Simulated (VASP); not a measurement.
Wanted: the native input for a VASP 6.6.1 run.

```yaml
Task: relaxation of the atoms
Functional: PBE
Potentials_or_basis: VASP PAW PBE potentials, release 64 (Si, Ti_sv)
Cutoff: 520 eV
k_mesh: 2 × 2 × 2
Occupations: fermi-dirac, width 0.02 eV
Spin: no spin polarisation
Dipole_correction: no
Further_INCAR_settings: LREAL = Auto; ALGO = Normal; EDIFF = 1e-07; IBRION = 2; EDIFFG = -0.03; NSW = 80
```

The structure of TiSi16 (a cell with a defect) lies in POSCAR:

```
TiSi16
1.0
    0.0000000000      5.4300000000      5.4300000000
    5.4300000000      0.0000000000      5.4300000000
    5.4300000000      5.4300000000      0.0000000000
Si Ti
16 1
Direct
    0.0000000000      0.0000000000      0.0000000000
    0.1250000000      0.1250000000      0.1250000000
    0.0000000000      0.0000000000      0.5000000000
    0.1250000000      0.1250000000      0.6250000000
    0.0000000000      0.5000000000      0.0000000000
    0.1250000000      0.6250000000      0.1250000000
    0.0000000000      0.5000000000      0.5000000000
    0.1250000000      0.6250000000      0.6250000000
    0.5000000000      0.0000000000      0.0000000000
    0.6250000000      0.1250000000      0.1250000000
    0.5000000000      0.0000000000      0.5000000000
    0.6250000000      0.1250000000      0.6250000000
    0.5000000000      0.5000000000      0.0000000000
    0.6250000000      0.6250000000      0.1250000000
    0.5000000000      0.5000000000      0.5000000000
    0.6250000000      0.6250000000      0.6250000000
    0.3757258000      0.8840086000      0.8750368000
```

The input as run:

INCAR

```
ALGO = Normal ; EDIFF = 1E-7
EDIFFG = -0.03 ; ENCUT = 520
GGA = PE ; IBRION = 2
ISIF = 2 ; ISMEAR = -1
LASPH = True ; LCHARG = False
LREAL = Auto ; LWAVE = False
NELM = 80 ; NSW = 80
PREC = Accurate ; SIGMA = 0.02
```

KPOINTS

```
k-points
0
Gamma
  2 2 2
```

Potentials or basis: VASP PAW PBE potentials, release 64 (Si, Ti_sv).

Command:

```sh
$ cat potpaw_PBE.64/Si/POTCAR potpaw_PBE.64/Ti_sv/POTCAR > POTCAR
$ mpirun -np 1 vasp_std > vasp.out
```

It gave:

The energy gained by relaxing is 24.6 meV/atom, the ionic steps are 8 and the pressure after relaxing is 4.0 GPa. The largest force after relaxing is 0.020 eV/Å and the band gap on the k mesh is zero (bands 38 and 39 overlap by 0.43 eV).

Caveat: the k points lie up to 0.50 Å⁻¹ apart.

It took 32 min on 1 thread of Oxide Virtual Turin-like Processor (shared host), peak memory 0.53 GiB.
